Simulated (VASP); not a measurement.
# TiB (P1) in VASP: relaxation of the atoms with LDA

Aim: the relaxation of the atoms of TiB with LDA.

Everything below comes from runs of VASP 6.6.1. Logs are shortened: lines on timing, memory, paths and dates and some standing lists are left out, and cuts for length are marked.

## (1) The cell of the first run

The typed cell holds 2 atoms: a = 2.971 Å, b = 2.971 Å, c = 2.971 Å, α = 60.00°, β = 60.00°, γ = 60.00°.

## (2) Relaxation of the atoms, LDA

INCAR

```
PREC = Accurate ; ENCUT = 450
EDIFF = 1E-7 ; ISMEAR = -1
SIGMA = 0.05 ; LREAL = False
LASPH = True ; NELM = 120
ALGO = Normal ; ISIF = 2
LWAVE = False ; LCHARG = False
GGA = CA ; IBRION = 2
NSW = 100 ; EDIFFG = -0.01
GGA_COMPAT = False ; NELMIN = 4
```

KPOINTS

```
Automatic mesh
0
Gamma
  9 9 9
```

POSCAR

```
TiB
1.0
    0.0000000000      2.1010000000      2.1010000000
    2.1010000000      0.0000000000      2.1010000000
    2.1010000000      2.1010000000      0.0000000000
Ti B
1 1
Direct
    0.2475751700      0.2554354100      0.2381892600
   -0.0254422800     -0.0012937900      0.0303344500
```

Potentials or basis: VASP PAW LDA potentials, release 64 (Ti_sv, B).

Run with:

```
$ cat potpaw_LDA.64/Ti_sv/POTCAR potpaw_LDA.64/B/POTCAR > POTCAR
$ mpirun -np 1 vasp_std > vasp.out
```

OUTCAR:

```text
PREC = Accurate
   ENCUT = 450
   EDIFF = 1E-7
   ISMEAR = -1
   LREAL = False
   LASPH = True
   NELM = 120
   ISIF = 2
   GGA = CA
   IBRION = 2
   NSW = 100
   EDIFFG = -0.01
   NELMIN = 4

 ion  position               nearest neighbor table
   1  0.248  0.255  0.238-   2 1.77   2 1.79   2 1.81   2 1.92
   2  0.975  0.999  0.030-   1 1.77   1 1.79   1 1.81   1 1.92

  LATTYP: Found a face centered cubic cell.
 ALAT       =     4.2020000000

  Lattice vectors:

 A1 = (   0.0000000000,   2.1010000000,   2.1010000000)
 A2 = (   2.1010000000,   0.0000000000,   2.1010000000)
 A3 = (   2.1010000000,   2.1010000000,   0.0000000000)

Analysis of symmetry for initial positions (statically):
=====================================================================
 Subroutine PRICEL returns:
 Original cell was already a primitive cell.

 Routine SETGRP: Setting up the symmetry group for a
 face centered cubic supercell.

 Subroutine GETGRP returns: Found  1 space group operations
 (whereof  1 operations were pure point group operations)
 out of a pool of 48 trial point group operations.

The static configuration has the point symmetry C_1 .

Analysis of symmetry for dynamics (positions and initial velocities):
=====================================================================
 Subroutine PRICEL returns:
 Original cell was already a primitive cell.

 Routine SETGRP: Setting up the symmetry group for a
 face centered cubic supercell.

 Subroutine GETGRP returns: Found  1 space group operations
 (whereof  1 operations were pure point group operations)
 out of a pool of 48 trial point group operations.

The dynamic configuration has the point symmetry C_1 .

 Subroutine INISYM returns: Found  1 space group operations
 (whereof  1 operations are pure point group operations),
 and found     1 'primitive' translations

----------------------------------------------------------------------------------------

                                     Primitive cell

  volume of cell :      18.5485

  direct lattice vectors                    reciprocal lattice vectors
     0.000000000  2.101000000  2.101000000    -0.237981913  0.237981913  0.237981913
     2.101000000  0.000000000  2.101000000     0.237981913 -0.237981913  0.237981913
     2.101000000  2.101000000  0.000000000     0.237981913  0.237981913 -0.237981913

  length of vectors
     2.971262695  2.971262695  2.971262695     0.412196765  0.412196765  0.412196765

  position of ions in fractional coordinates (direct lattice)
     0.247575170  0.255435410  0.238189260
     0.974557720  0.998706210  0.030334450

  ion indices of the primitive-cell ions
   primitive index   ion index
                 1           1
                 2           2

----------------------------------------------------------------------------------------

 KPOINTS: Automatic mesh

Automatic generation of k-mesh.
 Grid dimensions read from file:
 generate k-points for:    9    9    9

 Generating k-lattice:

  Cartesian coordinates                     Fractional coordinates (reciprocal lattice)
    -0.026442435  0.026442435  0.026442435     0.111111111  0.000000000  0.000000000
     0.026442435 -0.026442435  0.026442435     0.000000000  0.111111111  0.000000000
     0.026442435  0.026442435 -0.026442435     0.000000000  0.000000000  0.111111111

  Length of vectors
     0.045799641  0.045799641  0.045799641

  Shift w.r.t. Gamma in fractional coordinates (k-lattice)
     0.000000000  0.000000000  0.000000000

 Subroutine IBZKPT returns following result:
 ===========================================

 Found    365 irreducible k-points:

 Following reciprocal coordinates:
            Coordinates               Weight
  0.000000  0.000000  0.000000      1.000000
  0.111111  0.000000  0.000000      2.000000
  0.000000  0.111111  0.000000      2.000000
  0.000000  0.000000  0.111111      2.000000
  0.111111  0.111111  0.111111      2.000000
  0.222222  0.000000  0.000000      2.000000
[... 16 lines left out ...]
  0.111111  0.000000  0.222222      2.000000
  0.111111  0.111111 -0.111111      2.000000
 [... further k-points ...]
   k-points           NKPTS =    365   k-points in BZ     NKDIM =    365   number of bands    NBANDS=     11
   number of dos      NEDOS =    301   number of ions     NIONS =      2
   total plane-waves  NPLWV =  13824
   dimension x,y,z NGX =    24 NGY =   24 NGZ =   24
   dimension x,y,z NGXF=    48 NGYF=   48 NGZF=   48
   ions per type =               1   1
   NGX,Y,Z   is equivalent  to a cutoff of  13.43, 13.43, 13.43 a.u.
   NGXF,Y,Z  is equivalent  to a cutoff of  26.86, 26.86, 26.86 a.u.
 SYSTEM =  unknown system
   PREC   = accura    normal or accurate (medium, high low for compatibility)
   ISTART =      0    job   : 0-new  1-cont  2-samecut
   ICHARG =      2    charge: 1-file 2-atom 10-const
   ISPIN  =      1    spin polarized calculation?
   LNONCOLLINEAR =      F non collinear calculations
   LSORBIT =      F    spin-orbit coupling
   LASPH  =      T    aspherical Exc in radial PAW
   ENCUT  =  450.0 eV  33.07 Ry    5.75 a.u.   5.14  5.14  5.14*2*pi/ulx,y,z
   NELM   =    120;   NELMIN=  4; NELMDL= -5     # of ELM steps
   EDIFF  = 0.1E-06   stopping-criterion for ELM
   LREAL  =      F    real-space projection
   EDIFFG = -.1E-01   stopping-criterion for IOM
   NSW    =    100    number of steps for IOM
   IBRION =      2    ionic relax: 0-MD 1-quasi-New 2-CG
   NFREE  =      1    steps in history (QN), initial steepest desc. (CG)
   ISIF   =      2    stress and relaxation
   ISYM   =      2    0-nonsym 1-usesym 2-fastsym
   POTIM  = 0.5000    time-step for ionic-motion
   TEBEG  =    0.0;   TEEND  =   0.0 temperature during run
   PSTRESS=    0.0 pullay stress
   NELECT =      15.0000    total number of electrons
   NUPDOWN=      -1.0000    fix difference up-down
   EMIN   =  10.00;   EMAX   =-10.00  energy-range for DOS
   EFERMI =   0.00;   METHOD = LEGACY
   ISMEAR =    -1;   SIGMA  =   0.05  broadening in eV -4-tet -1-fermi 0-gaus
   EFERMI_NEDOS =   21; number of points for ismear=-14 and -15
   IALGO  =     38    algorithm
   IMIX   =      4    mixing-type and parameters
     AMIX     =   0.40;   BMIX     =  1.00
     AMIX_MAG =   1.60;   BMIX_MAG =  1.00
  volume/ion in A,a.u.               =       9.27        62.59
  Fermi-wavevector in a.u.,A,eV,Ry     =   1.525232  2.882270 31.651671  2.326332
  Thomas-Fermi vector in A             =   2.633430
   LORBIT       =      0    0 simple, 1 ext, 2 COOP (PROOUT), +10 PAW based schemes
   GGA     = CA    functional components
   LHFCALC =     F    Hartree Fock is set to
   AEXX    =    0.0000 exact exchange contribution
   IVDW    =     0    specifies the selected vdW correction
   LEPSILON=     F    determine dielectric tensor
   LRPA    =     F    only Hartree local field effects (RPA)
 conjugate gradient relaxation of ions
 non-spin polarized calculation
  energy-cutoff  :      450.00
  volume of cell :       18.55
 maximum number of plane-waves:       419
 NGX is ok and might be reduce to    24
   NGX = 11   NGY = 11   NGZ = 11

--------------------------------------- Ionic step        1  -------------------------------------------

 number of electron      15.0000001 magnetization

 Free energy of the ion-electron system (eV)
  ---------------------------------------------------
  ext. energy  EPLUGINS =         0.00000000
  ---------------------------------------------------
  free energy    TOTEN  =       -11.90591269 eV

  energy without entropy =      -11.89911544  energy(sigma->0) =      -11.90251406

------------------------ aborting loop because EDIFF is reached ----------------------------------------

  FORCE on cell =-STRESS in cart. coord.  units (eV):
  Direction    XX          YY          ZZ          XY          YZ          ZX
  --------------------------------------------------------------------------------------
  -------------------------------------------------------------------------------------
  Total       12.0689949     12.3887502     12.1978104     -1.8849292      2.2698674      1.1316272
  in kB     1042.4939254   1070.1137077   1053.6207340   -162.8161460    196.0662826     97.7475354
  external PRESSURE =    1055.4094557 kB  Pullay stress =       0.0000000 kB

 VOLUME and BASIS-vectors are now :
 -----------------------------------------------------------------------------
  energy-cutoff  :      450.00
  volume of cell :       18.55
      direct lattice vectors                 reciprocal lattice vectors
     0.000000000  2.101000000  2.101000000    -0.237981913  0.237981913  0.237981913
     2.101000000  0.000000000  2.101000000     0.237981913 -0.237981913  0.237981913
     2.101000000  2.101000000  0.000000000     0.237981913  0.237981913 -0.237981913
[... 181 lines left out ...]
 POSITION                                       TOTAL-FORCE (eV/Angst)
 -----------------------------------------------------------------------------------
      1.07394      1.04062      1.02590         0.015384      0.002603     -0.013262
      0.02418      2.09125      2.07576        -0.015384     -0.002603      0.013262
 -----------------------------------------------------------------------------------
    total drift:                               -0.000301     -0.000015      0.000271

  FREE ENERGIE OF THE ION-ELECTRON SYSTEM (eV)
  ---------------------------------------------------
  free  energy   TOTEN  =       -12.0089976398 eV

  energy  without entropy=      -12.0012500010  energy(sigma->0) =      -12.00512382

--------------------------------------- Ionic step        7  -------------------------------------------

 number of electron      15.0000001 magnetization

 Free energy of the ion-electron system (eV)
  ---------------------------------------------------
  ext. energy  EPLUGINS =         0.00000000
  ---------------------------------------------------
  free energy    TOTEN  =       -12.00900767 eV

  energy without entropy =      -12.00125965  energy(sigma->0) =      -12.00513366

 E-fermi :   9.2404     XC(G=0): -13.0037

 val. band max:        9.1913511026   @ k =   0.4444   0.1111  -0.3333
 cond. band min:       9.2485887419   @ k =   0.3333   0.4444   0.0000
 fundamental gap:      0.0572376393
 Fermi energy:         9.2403990441

 k-point     1 :       0.0000    0.0000    0.0000
  band No.  band energies     occupation
      1     -45.0156      2.00000
      2     -21.4848      2.00000
      3     -21.4847      2.00000
      4     -21.4847      2.00000
      5       0.3397      2.00000
      6       7.2476      2.00000
      7       7.2477      2.00000
      8       7.2477      2.00000
      9      12.4033      0.00000
     10      12.4033      0.00000
     11      21.5700      0.00000

 k-point     2 :       0.1111    0.0000    0.0000
  band No.  band energies     occupation
      1     -45.0012      2.00000
      2     -21.5826      2.00000
      3     -21.4988      2.00000
      4     -21.4988      2.00000
      5       0.6862      2.00000
      6       7.1175      2.00000
      7       7.3974      2.00000
      8       7.3974      2.00000
      9      12.2740      0.00000
     10      12.2740      0.00000
     11      21.1048      0.00000
[... 295 lines left out ...]
 k-point    24 :       0.1111    0.1111   -0.1111
  band No.  band energies     occupation
      1     -44.9678      2.00000
      2     -21.7577      2.00000
      3     -21.5644      2.00000
      4     -21.5493      2.00000
      5       1.5319      2.00000
      6       6.7235      2.00000
      7       7.7937      2.00000
      8       7.8505      2.00000
      9      11.4709      0.00000
     10      12.6551      0.00000
     11      20.0167      0.00000

 [... further k-points ...]

------------------------ aborting loop because EDIFF is reached ----------------------------------------

  FORCE on cell =-STRESS in cart. coord.  units (eV):
  Direction    XX          YY          ZZ          XY          YZ          ZX
  --------------------------------------------------------------------------------------
  -------------------------------------------------------------------------------------
  Total       12.1602791     12.1602832     12.1602773      0.0003314     -0.0001209     -0.0006834
  in kB     1050.3788636   1050.3792115   1050.3787054      0.0286271     -0.0104437     -0.0590329
  external PRESSURE =    1050.3789269 kB  Pullay stress =       0.0000000 kB

 VOLUME and BASIS-vectors are now :
 -----------------------------------------------------------------------------
  energy-cutoff  :      450.00
  volume of cell :       18.55
      direct lattice vectors                 reciprocal lattice vectors
     0.000000000  2.101000000  2.101000000    -0.237981913  0.237981913  0.237981913
     2.101000000  0.000000000  2.101000000     0.237981913 -0.237981913  0.237981913
     2.101000000  2.101000000  0.000000000     0.237981913  0.237981913 -0.237981913

 POSITION                                       TOTAL-FORCE (eV/Angst)
 -----------------------------------------------------------------------------------
      1.07431      1.04070      1.02557        -0.000010     -0.000458      0.000154
      0.02381      2.09117      2.07608         0.000010      0.000458     -0.000154
 -----------------------------------------------------------------------------------
    total drift:                               -0.000002      0.000052     -0.000008

  FREE ENERGIE OF THE ION-ELECTRON SYSTEM (eV)
  ---------------------------------------------------
  free  energy   TOTEN  =       -12.0090076748 eV

  energy  without entropy=      -12.0012596509  energy(sigma->0) =      -12.00513366

 reached required accuracy - stopping structural energy minimisation
```

It took 6.5 min on 1 thread of AMD EPYC 7R43 (Zen 3), shared host; peak memory 0.15 GiB.

What came out:

```yaml
Free_energy: -12.0090 eV
Energy_gained_by_relaxing: 51.5 meV/atom
Ionic_steps: 7
Pressure_after_relaxing: 105.0 GPa
Band_gap_on_the_k_mesh: zero (an odd number of electrons rules out a gap without spin polarisation)
```

Step by step:
```tsv
step	energy change (eV)	largest force (eV/Å)	pressure (GPa)
1	0.0000	1.8540	105.54
2	-0.0421	1.6806	105.34
3	-0.1019	0.2245	105.05
4	-0.1022	0.1914	105.04
5	-0.1031	0.0310	105.04
6	-0.1031	0.0205	105.04
7	-0.1031	0.0005	105.04
```

Final structure:
```cif
data_structure
_symmetry_space_group_name_H-M 'P 1'
_symmetry_Int_Tables_number 1
_cell_length_a 2.9713
_cell_length_b 2.9713
_cell_length_c 2.9713
_cell_angle_alpha 60.000
_cell_angle_beta 60.000
_cell_angle_gamma 60.000
_cell_volume 18.55
loop_
_atom_site_label
_atom_site_type_symbol
_atom_site_fract_x
_atom_site_fract_y
_atom_site_fract_z
_atom_site_occupancy
Ti1 Ti 0.23607 0.25207 0.25926 1
B1 B 0.98606 0.00207 0.00926 1
```

Levels at points of the mesh, in eV from the Fermi level:
```
           k point  band 4  band 5  band 6  band 7  band 8  band 9  band 10  band 11
(0.00, 0.00, 0.00)  -30.73   -8.90   -1.99   -1.99   -1.99    3.16     3.16    12.33
```
